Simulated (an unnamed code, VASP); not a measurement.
## Si2W3 in VASP and in the unnamed code

Contents of INCAR:

```
SYSTEM = Si2W3
ALGO     = Fast           ! electronic algorithm
EDIFF    = 1E-6           ! SCF threshold, eV
ENCUT    = 520            ! plane-wave cutoff, eV
GGA      = PS             ! functional
ISIF     = 2              ! what is computed and relaxed
ISMEAR   = 0              ! smearing method
LASPH    = .True.         ! aspherical terms in the spheres
LCHARG   = .False.        ! write CHGCAR
LREAL    = .False.        ! projectors in reciprocal space
LWAVE    = .False.        ! write WAVECAR
NBANDS   = 61             ! bands
NELM     = 100            ! most SCF steps
PREC     = Accurate       ! precision mode
SIGMA    = 0.15           ! smearing width, eV
```

File KPOINTS:

```
k-points
0
Gamma
  6 6 12
  0 0 0
```

Contents of POSCAR:

```
Si2W3
1.0
    6.5824376067      0.0000000000      0.0000000000
    0.0000000000      6.5824376067      0.0000000000
    0.0000000000      0.0000000000      3.2749106405
Si W
4 6
Direct
    0.1313927296      0.6313927296      0.0000000000
    0.8632361084      0.3632361084      0.0000000000
    0.6313927296      0.8632361084      0.0000000000
    0.3632361084      0.1313927296      0.0000000000
    0.5000000000      0.5000000000      0.0000000000
    0.0000000000      0.0000000000      0.0000000000
    0.6598576525      0.1598576525      0.5000000000
    0.3401423475      0.8401423475      0.5000000000
    0.1598576525      0.3401423475      0.5000000000
    0.8401423475      0.6598576525      0.5000000000
```

Input for the unnamed code:

```yaml
crystal:
  lattice:
    - [6.5824376067, 0.0, 0.0]
    - [0.0, 6.5824376067, 0.0]
    - [0.0, 0.0, 3.2749106405]
  atoms:
    - { symbol: Si, position: [0.1313927296, 0.6313927296, 0.0] }
    - { symbol: Si, position: [0.8632361084, 0.3632361084, 0.0] }
    - { symbol: Si, position: [0.6313927296, 0.8632361084, 0.0] }
    - { symbol: Si, position: [0.3632361084, 0.1313927296, 0.0] }
    - { symbol: W, position: [0.5, 0.5, 0.0] }
    - { symbol: W, position: [0.0, 0.0, 0.0] }
    - { symbol: W, position: [0.6598576525, 0.1598576525, 0.5] }
    - { symbol: W, position: [0.3401423475, 0.8401423475, 0.5] }
    - { symbol: W, position: [0.1598576525, 0.3401423475, 0.5] }
    - { symbol: W, position: [0.8401423475, 0.6598576525, 0.5] }
basis:
  ecutwfc: 420
kpoints:
  mp_grid: { grid: [6, 6, 12] }
hamiltonian:
  xc: pbesol
scf:
  occupations: { method: gaussian, width: 0.15 }
output:
  forces: true
  stress: true
  eigenvalues: true
  write_density: true
  write_potential: true
  elf: true
  volumetric_format: npy
```

Change from the starting cell: all Si atoms moved +0.025 Å, as atom 1 towards its neighbour atom 2 (Si) at 2.496 Å.

Alike in both runs: task single point; functional PBEsol; k mesh 6 × 6 × 12; occupations gaussian, width 0.15 eV; no spin polarisation.

|  | VASP | unnamed code |
| --- | --- | --- |
| version | VASP 6.6.1 | unnamed code |
| potentials or method | VASP PAW PBE potentials, release 64 (Si, W_sv) | scalar-relativistic, plane waves, PAW |
| plane-wave cutoff (eV) | 520 | 420 |
| valence electrons in the cell | 100 | 100 |

|  | VASP | unnamed code | unnamed code less VASP |
| --- | --- | --- | --- |
| gap on the k mesh at the Fermi level (eV) | none | none | - |
| pressure (GPa) | 0.5 | 0.0 | -0.46 |
| traceless stress, the component that is largest in VASP (GPa) | 0.13 | 0.12 | -0.014 |
| rms of the force components (eV/Å) | 0.164 | 0.163 | -0.0011 |

VASP's potentials were made for PBE, not for PBEsol. Atom by atom the forces differ by 0.003 eV/Å (rms over components). A gap of «none» marks a metal or a gap that the smearing closes.

Spin-orbit coupling is off throughout.

Time and hardware:

- unnamed code: 16 s of wall time on 2 threads of an AMD EPYC 9R45 (Zen 5), started by `dft run input.yaml --threads 2 --pin off --max-ram 5120MiB --backend cpu --events-out ev --progress --plain --runs-dir out`.

Each time is that of a single run on a shared host, so it is rough. A time includes anything else that the run computed. The unnamed code was a development build. These times show the scale of the cost.
